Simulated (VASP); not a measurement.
# ZnO in VASP: notebook

Runs on ZnO. Level: PBE+D3(BJ). Tasks: single point.

Everything below comes from runs of VASP 6.6.1. Logs are shortened: lines on timing, memory, paths and dates and some standing lists are left out, and cuts for length are marked.

### Step 1. The cell of the first run

The cell holds a slab with vacuum, 2 atoms: a = 3.149 Å, b = 3.149 Å, c = 28.000 Å, α = 90.00°, β = 90.00°, γ = 120.00°.

### Step 2. Single point, PBE+D3(BJ)

Contents of INCAR:

```
SYSTEM = ZnO
PREC     = Accurate       ! precision mode
ENCUT    = 520            ! plane-wave cutoff, eV
EDIFF    = 1E-6           ! SCF threshold, eV
ISMEAR   = 0              ! smearing method
SIGMA    = 0.02           ! smearing width, eV
LREAL    = .FALSE.        ! projectors in reciprocal space
LASPH    = .TRUE.         ! aspherical terms in the spheres
NELM     = 120            ! most SCF steps
ALGO     = Normal         ! electronic algorithm
ISIF     = 2              ! what is computed and relaxed
LWAVE    = .FALSE.        ! write WAVECAR
LCHARG   = .TRUE.         ! write CHGCAR
LDIPOL   = .TRUE.       
IDIPOL   = 3            
DIPOL    = 0.5 0.5 0.500
GGA      = PE             ! functional
IVDW     = 12             ! dispersion correction
LELF     = .TRUE.         ! ELF
LVHAR    = .TRUE.       
LVACPOTAV= .TRUE.       
NBANDS   = 16             ! bands
GGA_COMPAT= .FALSE.      
NELMDL   = -8
```

Contents of KPOINTS:

```
Automatic mesh
0
G
  9 9 1
  0 0 0
```

Contents of POSCAR:

```
ZnO
1.0
    3.1490000000      0.0000000000      0.0000000000
   -1.5745000000      2.7271139965      0.0000000000
    0.0000000000      0.0000000000     28.0000000000
Zn O
1 1
Direct
    0.3333333333      0.6666666667      0.5178571429
    0.6666666667      0.3333333333      0.4821428571
```

Potentials or basis: VASP PAW PBE potentials, release 64 (Zn, O).

The run is started by

```bash
> cat potpaw_PBE.64/Zn/POTCAR potpaw_PBE.64/O/POTCAR > POTCAR
> mpirun -np 1 vasp_std > vasp.out
```

OUTCAR:

```text
SYSTEM = ZnO
   PREC = Accurate
   ENCUT = 520
   EDIFF = 1E-6
   ISMEAR = 0
   LREAL = .FALSE.
   LASPH = .TRUE.
   NELM = 120
   ISIF = 2
   GGA = PE
   IVDW = 12
   NELMDL = -8
 IVDW          = 12

 ion  position               nearest neighbor table
   1  0.333  0.667  0.518-   2 2.07   2 2.07   2 2.07
   2  0.667  0.333  0.482-   1 2.07   1 2.07   1 2.07

  LATTYP: Found a hexagonal cell.
 ALAT       =     3.1490000000
 C/A-ratio  =     8.8917116545

  Lattice vectors:

 A1 = (   3.1490000000,   0.0000000000,   0.0000000000)
 A2 = (  -1.5745000000,   2.7271139965,   0.0000000000)
 A3 = (   0.0000000000,   0.0000000000,  28.0000000000)

Analysis of symmetry for initial positions (statically):
=====================================================================
 Subroutine PRICEL returns:
 Original cell was already a primitive cell.

 Routine SETGRP: Setting up the symmetry group for a
 hexagonal supercell.

 Subroutine GETGRP returns: Found  6 space group operations
 (whereof  6 operations were pure point group operations)
 out of a pool of 24 trial point group operations.

The static configuration has the point symmetry C_3v.

Analysis of symmetry for dynamics (positions and initial velocities):
=====================================================================
 Subroutine PRICEL returns:
 Original cell was already a primitive cell.

 Routine SETGRP: Setting up the symmetry group for a
 hexagonal supercell.

 Subroutine GETGRP returns: Found  6 space group operations
 (whereof  6 operations were pure point group operations)
 out of a pool of 24 trial point group operations.

The dynamic configuration has the point symmetry C_3v.

 Subroutine INISYM returns: Found  6 space group operations
 (whereof  6 operations are pure point group operations),
 and found     1 'primitive' translations

----------------------------------------------------------------------------------------

                                     Primitive cell

  volume of cell :     240.4551

  direct lattice vectors                    reciprocal lattice vectors
     3.149000000  0.000000000  0.000000000     0.317561131  0.183344004  0.000000000
    -1.574500000  2.727113996  0.000000000     0.000000000  0.366688008  0.000000000
     0.000000000  0.000000000 28.000000000     0.000000000  0.000000000  0.035714286

  length of vectors
     3.149000000  3.149000000 28.000000000     0.366688008  0.366688008  0.035714286

  position of ions in fractional coordinates (direct lattice)
     0.333333333  0.666666667  0.517857143
     0.666666667  0.333333333  0.482142857

  ion indices of the primitive-cell ions
   primitive index   ion index
                 1           1
                 2           2

----------------------------------------------------------------------------------------

 KPOINTS: Automatic mesh

Automatic generation of k-mesh.
 Grid dimensions read from file:
 generate k-points for:    9    9    1

 Generating k-lattice:

  Cartesian coordinates                     Fractional coordinates (reciprocal lattice)
     0.035284570  0.020371556  0.000000000     0.111111111  0.000000000  0.000000000
     0.000000000  0.040743112  0.000000000     0.000000000  0.111111111  0.000000000
     0.000000000  0.000000000  0.035714286     0.000000000  0.000000000  1.000000000

  Length of vectors
     0.040743112  0.040743112  0.035714286

  Shift w.r.t. Gamma in fractional coordinates (k-lattice)
     0.000000000  0.000000000  0.000000000

 Subroutine IBZKPT returns following result:
 ===========================================

 Found     12 irreducible k-points:

 Following reciprocal coordinates:
            Coordinates               Weight
  0.000000  0.000000  0.000000      1.000000
  0.111111  0.000000  0.000000      6.000000
  0.222222 -0.000000  0.000000      6.000000
  0.333333  0.000000  0.000000      6.000000
  0.444444 -0.000000  0.000000      6.000000
  0.111111  0.111111  0.000000      6.000000
  0.222222  0.111111  0.000000     12.000000
  0.333333  0.111111  0.000000     12.000000
  0.444444  0.111111  0.000000      6.000000
  0.222222  0.222222  0.000000      6.000000
  0.333333  0.222222  0.000000     12.000000
  0.333333  0.333333  0.000000      2.000000
   k-points           NKPTS =     12   k-points in BZ     NKDIM =     12   number of bands    NBANDS=     16
   number of dos      NEDOS =    301   number of ions     NIONS =      2
   total plane-waves  NPLWV = 120960
   dimension x,y,z NGX =    24 NGY =   24 NGZ =  210
   dimension x,y,z NGXF=    48 NGYF=   48 NGZF=  420
   ions per type =               1   1
   NGX,Y,Z   is equivalent  to a cutoff of  12.67, 12.67, 12.47 a.u.
   NGXF,Y,Z  is equivalent  to a cutoff of  25.34, 25.34, 24.94 a.u.
 SYSTEM =  ZnO
   PREC   = accura    normal or accurate (medium, high low for compatibility)
   ISTART =      0    job   : 0-new  1-cont  2-samecut
   ICHARG =      2    charge: 1-file 2-atom 10-const
   ISPIN  =      1    spin polarized calculation?
   LNONCOLLINEAR =      F non collinear calculations
   LSORBIT =      F    spin-orbit coupling
   LASPH  =      T    aspherical Exc in radial PAW
   ENCUT  =  520.0 eV  38.22 Ry    6.18 a.u.   5.86  5.86 52.06*2*pi/ulx,y,z
   NELM   =    120;   NELMIN=  2; NELMDL= -8     # of ELM steps
   EDIFF  = 0.1E-05   stopping-criterion for ELM
   LREAL  =      F    real-space projection
   EDIFFG = 0.1E-04   stopping-criterion for IOM
   NSW    =      0    number of steps for IOM
   IBRION =     -1    ionic relax: 0-MD 1-quasi-New 2-CG
   NFREE  =      0    steps in history (QN), initial steepest desc. (CG)
   ISIF   =      2    stress and relaxation
   ISYM   =      2    0-nonsym 1-usesym 2-fastsym
   POTIM  = 0.5000    time-step for ionic-motion
   TEBEG  =    0.0;   TEEND  =   0.0 temperature during run
   PSTRESS=    0.0 pullay stress
   NELECT =      18.0000    total number of electrons
   NUPDOWN=      -1.0000    fix difference up-down
   EMIN   =  10.00;   EMAX   =-10.00  energy-range for DOS
   EFERMI =   0.00;   METHOD = LEGACY
   ISMEAR =     0;   SIGMA  =   0.02  broadening in eV -4-tet -1-fermi 0-gaus
   EFERMI_NEDOS =   21; number of points for ismear=-14 and -15
   IALGO  =     38    algorithm
   IMIX   =      4    mixing-type and parameters
     AMIX     =   0.40;   BMIX     =  1.00
     AMIX_MAG =   1.60;   BMIX_MAG =  1.00
  volume/ion in A,a.u.               =     120.23       811.34
  Fermi-wavevector in a.u.,A,eV,Ry     =   0.689955  1.303827  6.476896  0.476038
  Thomas-Fermi vector in A             =   1.771187
   LORBIT       =      0    0 simple, 1 ext, 2 COOP (PROOUT), +10 PAW based schemes
   GGA     = PE    functional components
   LHFCALC =     F    Hartree Fock is set to
   AEXX    =    0.0000 exact exchange contribution
   IVDW    =    12    specifies the selected vdW correction
   LEPSILON=     F    determine dielectric tensor
   LRPA    =     F    only Hartree local field effects (RPA)
 non-spin polarized calculation
 Gauss-broadening in eV      SIGMA  =   0.02
  energy-cutoff  :      520.00
  volume of cell :      240.46
 maximum number of plane-waves:      6504
 NGX is ok and might be reduce to    24
   NGX = 11   NGY = 11   NGZ =105

 dipolmoment           0.000000      0.000000      0.000000 electrons x Angstroem

 number of electron      17.9999973 magnetization

 dipolmoment           0.000000      0.000000     -0.237931 electrons x Angstroem

 Free energy of the ion-electron system (eV)
  ---------------------------------------------------
  ext. energy  EPLUGINS =         0.00000000
  ---------------------------------------------------
  free energy    TOTEN  =        -6.80810822 eV

  energy without entropy =       -6.80810822  energy(sigma->0) =       -6.80810822

 E-fermi :  -4.8989     XC(G=0):  -1.6527

 val. band max:       -4.9813994400   @ k =   0.0000   0.0000   0.0000
 cond. band min:      -4.8187860634   @ k =   0.0000   0.0000   0.0000
 fundamental gap:      0.1626133767
 Fermi energy:        -4.8989425647

 k-point     1 :       0.0000    0.0000    0.0000
  band No.  band energies     occupation
      1     -21.6269      2.00000
      2     -10.8646      2.00000
      3     -10.7710      2.00000
      4     -10.7710      2.00000
      5     -10.3573      2.00000
      6     -10.3573      2.00000
[... 8 lines left out ...]
     15       1.7569      0.00000
     16       2.8697      0.00000

 k-point     2 :       0.1111    0.0000    0.0000
  band No.  band energies     occupation
      1     -21.5724      2.00000
      2     -10.8411      2.00000
      3     -10.7611      2.00000
      4     -10.7402      2.00000
      5     -10.3857      2.00000
      6     -10.3543      2.00000
[... 8 lines left out ...]
     15       2.0673      0.00000
     16       3.1023      0.00000

 k-point     3 :       0.2222   -0.0000    0.0000
  band No.  band energies     occupation
      1     -21.4320      2.00000
      2     -10.8485      2.00000
      3     -10.6794      2.00000
      4     -10.6511      2.00000
      5     -10.4380      2.00000
      6     -10.3241      2.00000
[... 8 lines left out ...]
     15       2.8977      0.00000
     16       3.7130      0.00000

 k-point     4 :       0.3333    0.0000    0.0000
  band No.  band energies     occupation
      1     -21.2674      2.00000
      2     -10.8546      2.00000
      3     -10.6490      2.00000
      4     -10.5152      2.00000
      5     -10.4361      2.00000
      6     -10.2399      2.00000
[... 8 lines left out ...]
     15       2.9854      0.00000
     16       4.2476      0.00000
[... 96 lines left out ...]
 k-point    10 :       0.2222    0.2222    0.0000
  band No.  band energies     occupation
      1     -21.1952      2.00000
      2     -10.7788      2.00000
      3     -10.5913      2.00000
      4     -10.5523      2.00000
      5     -10.4424      2.00000
      6     -10.1953      2.00000
[... 8 lines left out ...]
     15       3.3976      0.00000
     16       3.7860      0.00000

 k-point    11 :       0.3333    0.2222    0.0000
  band No.  band energies     occupation
      1     -21.1112      2.00000
      2     -10.8146      2.00000
      3     -10.5805      2.00000
      4     -10.4217      2.00000
      5     -10.3669      2.00000
      6     -10.1615      2.00000
[... 8 lines left out ...]
     15       4.2595      0.00000
     16       4.8647      0.00000

 k-point    12 :       0.3333    0.3333    0.0000
  band No.  band energies     occupation
      1     -21.0826      2.00000
      2     -10.8368      2.00000
      3     -10.5096      2.00000
      4     -10.4089      2.00000
      5     -10.3577      2.00000
      6     -10.1412      2.00000
[... 8 lines left out ...]
     15       4.8194      0.00000
     16       5.1754      0.00000

------------------------ aborting loop because EDIFF is reached ----------------------------------------

 Edisp (eV)   -0.17226

 E8    (eV) :    -0.0690

  FORCE on cell =-STRESS in cart. coord.  units (eV):
  Direction    XX          YY          ZZ          XY          YZ          ZX
  --------------------------------------------------------------------------------------
  -------------------------------------------------------------------------------------
  Total      -1.17654    -1.17654    -3.75954     0.00000     0.00000     0.00000
  in kB      -7.83944    -7.83944   -25.05022     0.00000     0.00000     0.00000
  external pressure =      -13.58 kB  Pullay stress =        0.00 kB

 VOLUME and BASIS-vectors are now :
 -----------------------------------------------------------------------------
  energy-cutoff  :      520.00
  volume of cell :      240.46
      direct lattice vectors                 reciprocal lattice vectors
     3.149000000  0.000000000  0.000000000     0.317561131  0.183344004  0.000000000
    -1.574500000  2.727113996  0.000000000     0.000000000  0.366688008  0.000000000
     0.000000000  0.000000000 28.000000000     0.000000000  0.000000000  0.035714286

 POSITION                                       TOTAL-FORCE (eV/Angst)
 -----------------------------------------------------------------------------------
     -0.00000      1.81808     14.50000         0.000000      0.000000     -3.759787
      1.57450      0.90904     13.50000        -0.000000     -0.000000      3.759787
 -----------------------------------------------------------------------------------
    total drift:                                0.000000      0.000000      0.000045

  FREE ENERGIE OF THE ION-ELECTRON SYSTEM (eV)
  ---------------------------------------------------
  free  energy   TOTEN  =        -6.9803674697 eV

  energy  without entropy=       -6.9803674696  energy(sigma->0) =       -6.98036747

 vacuum level on the upper side and lower side of the slab        -1.845         3.168
```

It took 70 s on 1 thread of Intel Xeon 8481C, shared host; peak memory 0.36 GiB.

What came out:

```yaml
Free_energy: -6.9804 eV
Largest_force: 3.760 eV/Å
Band_gap_on_the_k_mesh: 0.16 eV
Dispersion_energy_per_atom: -0.086 eV
```

Forces in eV/Å, atoms in the order of the input:
```
Zn   0.000  0.000 -3.760
O    0.000  0.000  3.760
```

Caveat: semilocal functionals underestimate gaps, and a narrow one can read as zero.

### Step 3. Single point, PBE+D3(BJ)

This run uses another cell than the first one.

Contents of INCAR:

```
SYSTEM = ZnO
ALGO     = Normal         ! electronic algorithm
DIPOL    = 0.5 0.5 0.500
EDIFF    = 1E-6           ! SCF threshold, eV
ENCUT    = 520            ! plane-wave cutoff, eV
GGA      = PE             ! functional
GGA_COMPAT= .False.      
IDIPOL   = 3            
ISIF     = 2              ! what is computed and relaxed
ISMEAR   = 0              ! smearing method
IVDW     = 12             ! dispersion correction
LASPH    = .True.         ! aspherical terms in the spheres
LCHARG   = .True.         ! write CHGCAR
LDIPOL   = .True.       
LELF     = .True.         ! ELF
LREAL    = .False.        ! projectors in reciprocal space
LVACPOTAV= .True.       
LVHAR    = .True.       
LWAVE    = .False.        ! write WAVECAR
NBANDS   = 16             ! bands
NELM     = 120            ! most SCF steps
NELMDL   = -8           
PREC     = Accurate       ! precision mode
SIGMA    = 0.02           ! smearing width, eV
```

Contents of KPOINTS:

```
k-points
0
Gamma
  9 9 1
  0 0 0
```

Contents of POSCAR:

```
ZnO
1.0
    3.3170000000      0.0000000000      0.0000000000
   -1.6585000000      2.8726062644      0.0000000000
    0.0000000000      0.0000000000     28.0000000000
Zn O
1 1
Direct
    0.3333333333      0.6666666667      0.5025535714
    0.6666666667      0.3333333333      0.4974464286
```

Potentials or basis: VASP PAW PBE potentials, release 64 (Zn, O).

The run is started by

```bash
> cat potpaw_PBE.64/Zn/POTCAR potpaw_PBE.64/O/POTCAR > POTCAR
> mpirun -np 1 vasp_std > vasp.out
```

Wall time 3.7 min (1 thread of Intel Xeon 8481C, shared host); peak memory 0.4 GiB.

Results (log left out):

```
Free energy                : -8.6014 eV
Largest force              : 0.438 eV/Å
Band gap on the k mesh     : 1.62 eV
Dispersion energy per atom : -0.079 eV
```

Forces on the atoms (eV/Å):
```
Zn   0.000  0.000 -0.438
O    0.000  0.000  0.438
```

Levels at points of the mesh, in eV from the valence-band top:
```csv
k point,band 7,band 8,band 9,band 10,band 11,band 12
"(0.00, 0.00, 0.00)",-2.30,0.00,0.00,1.62,4.47,5.08
```
